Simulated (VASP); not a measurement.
Input of a VASP 6.6.1 run:

INCAR

```
ALGO     = Fast           # electronic algorithm
EDIFF    = 1E-6           # SCF threshold, eV
ENCUT    = 520            # plane-wave cutoff, eV
GGA      = PE             # functional
ISIF     = 2              # what is computed and relaxed
ISMEAR   = 0              # smearing method
LASPH    = T              # aspherical terms in the spheres
LCHARG   = T              # write CHGCAR
LELF     = T              # ELF
LREAL    = F              # projectors in reciprocal space
LVHAR    = T            
LWAVE    = F              # write WAVECAR
NBANDS   = 12             # bands
NELM     = 100            # most SCF steps
PREC     = Accurate       # precision mode
SIGMA    = 0.05           # smearing width, eV
```

The input KPOINTS:

```
k-points
0
Gamma
  20 20 20
```

File POSCAR:

```
V
1.0
   -1.4983961038      1.4983961038      1.4983961038
    1.4983961038     -1.4983961038      1.4983961038
    1.4983961038      1.4983961038     -1.4983961038
V
1
Direct
    0.0000000000      0.0000000000      0.0000000000
```

Potentials or basis: VASP PAW PBE potentials, release 64 (V_sv).

The run is started by

```bash
$ cat potpaw_PBE.64/V_sv/POTCAR > POTCAR
$ mpirun -np 1 vasp_std > vasp.out
```

**Question.** Predict the pressure.

**Answer.** 0.4 GPa.

**Question.** What does it give for the band gap on the k mesh?

**Answer.** Zero (an odd number of electrons rules out a gap without spin polarisation).

Cost: the PBE single point behind this took 17 s on one MPI rank of Intel Xeon 6975P-C (Granite Rapids). The host was shared with other jobs, which can slow a run.
